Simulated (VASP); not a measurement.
A run of VASP 6.6.1:

The input INCAR:

```
  ALGO = Normal
  EDIFF = 1E-6
  ENCUT = 500
  GGA = PE
  GGA_COMPAT = False
  ISIF = 2
  ISMEAR = -1
  LASPH = True
  LCHARG = True
  LELF = True
  LREAL = False
  LVHAR = True
  LWAVE = False
  NBANDS = 12
  NELM = 120
  PREC = Accurate
  SIGMA = 0.1
```

File KPOINTS:

```
k-points
0
Gamma
  22 22 22
```

The input POSCAR:

```
Ag
1.0
    0.0000000000      2.0738008241      2.0738008241
    2.0738008241      0.0000000000      2.0738008241
    2.0738008241      2.0738008241      0.0000000000
Ag
1
Direct
    0.5000000000      0.5000000000      0.5000000000
```

Potentials or basis: VASP PAW PBE potentials, release 64 (Ag).

The run is started by

```bash
$ cat potpaw_PBE.64/Ag/POTCAR > POTCAR
$ mpirun -np 1 vasp_std > vasp.out
```

Hardware: 1 thread of Intel Xeon 8259CL (shared host).

Q: Estimate the wall time of this run.

A: Wall time 83 s on 1 thread of Intel Xeon 8259CL (shared host), peak memory 0.19 GiB. Counts: scf iterations 11, k points 328.
